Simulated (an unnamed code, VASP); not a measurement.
**Two plane-wave programs on SiO2**

```
Si O
1.0
     5.05968    0.00000    0.00000
    -2.52984    4.38181    0.00000
     0.00000    0.00000    5.54109
Si O
3 6
Direct
  0.00000 0.50000 0.33333
  0.50000 0.50000 0.66667
  0.50000 0.00000 0.00000
  0.58350 0.79175 0.83333
  0.79175 0.58350 0.50000
  0.79175 0.20825 0.16667
  0.41650 0.20825 0.83333
  0.20825 0.41650 0.50000
  0.20825 0.79175 0.16667
```

Alike in both runs: functional r2SCAN; k mesh 6 × 6 × 4; occupations gaussian, width 0.02 eV; no spin polarisation.

The unnamed code relaxed the structure, and its values are those at the end. VASP's run is a single point on that final structure, the one shown.

|  | VASP | unnamed code |
| --- | --- | --- |
| version | VASP 6.6.1 | unnamed code |
| potentials or method | VASP PAW PBE potentials, release 64 (Si, O) | scalar-relativistic, plane waves, PAW |
| plane-wave cutoff (eV) | 520 | 500 |
| valence electrons in the cell | 48 | 48 |

The unnamed code gave:

| Property | Result |
| --- | --- |
| gap on the k mesh at the Fermi level (eV) | 6.30 |
| least direct gap on the mesh (eV) | 6.49 |
| pressure (GPa) | 0.0 |
| rms of the force components (eV/Å) | 0.001 |

Question: What did VASP give for the same quantities?

Answer: gap on the k mesh at the Fermi level (eV): 6.30; least direct gap on the mesh (eV): 6.49; pressure (GPa): 0.1; rms of the force components (eV/Å): 0.006.

VASP's potentials were made for PBE, not for r2SCAN.

Cost of the runs:

- unnamed code: 36 s of wall time on 2 threads of an Intel Xeon Platinum 8259CL (Skylake/Cascade Lake), started by `dft run input.yaml --threads 2 --pin off --max-ram 5120MiB --backend cpu --events-out ev --progress --plain --runs-dir out`.

Each run was timed once on a shared host, so it is rough. The unnamed code's time covers its whole relaxation, of 5 steps. The unnamed code was a development build. These times show the scale of the cost.
